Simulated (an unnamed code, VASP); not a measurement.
## Two plane-wave programs on MoSeS

```
CELL_PARAMETERS angstrom
3.22492 0.00000 0.00000
-1.61246 2.79286 0.00000
0.00000 0.00000 24.52000
ATOMIC_POSITIONS crystal
S 0.33333 0.66667 0.55460
Mo 0.66667 0.33333 0.61619
Se 0.33333 0.66667 0.68490
```

Alike in both runs: task single point; functional PBEsol; dispersion D3(BJ); k mesh 12 × 12 × 1; occupations gaussian, width 0.04 eV; no spin polarisation.

```csv
,VASP,unnamed code
version,VASP 6.6.1,unnamed code
potentials or method,"VASP PAW PBE potentials, release 64 (S, Mo_sv, Se), cutoff 400 eV","scalar-relativistic, plane waves, PAW"
valence electrons in the cell,26,36
```

|  | VASP | unnamed code | unnamed code less VASP |
| --- | --- | --- | --- |
| gap on the k mesh at the Fermi level (eV) | 1.58 | 1.57 | -0.008 |
| least direct gap on the mesh (eV) | 1.62 | 1.62 | -0.002 |
| rms of the force components (eV/Å) | 0.035 | 0.029 | -0.0068 |

VASP's potentials were made for PBE, not for PBEsol, and the unnamed code warns of the same on its side. Atom by atom the forces differ by 0.022 eV/Å (rms over components). VASP's potentials hold 26 valence electrons a cell and the unnamed code's 36, so a difference there can come from the potentials and not from the codes.

Cost of the runs:

|  | VASP | unnamed code |
| --- | --- | --- |
| wall time | not given | 5.7 s |
| run on | 1 core | 2 threads |
| processor | Intel Xeon 8259CL | Arm Neoverse V2 |
| launch command | `mpirun -np 1 vasp_std > vasp.out` | `dft run input.yaml --threads 2 --pin off --max-ram 5120MiB --backend cpu --events-out ev --progress --plain --runs-dir out` |

Each time is that of a single run on a shared host, so it is rough. A time includes anything else that the run computed. The unnamed code was a development build.
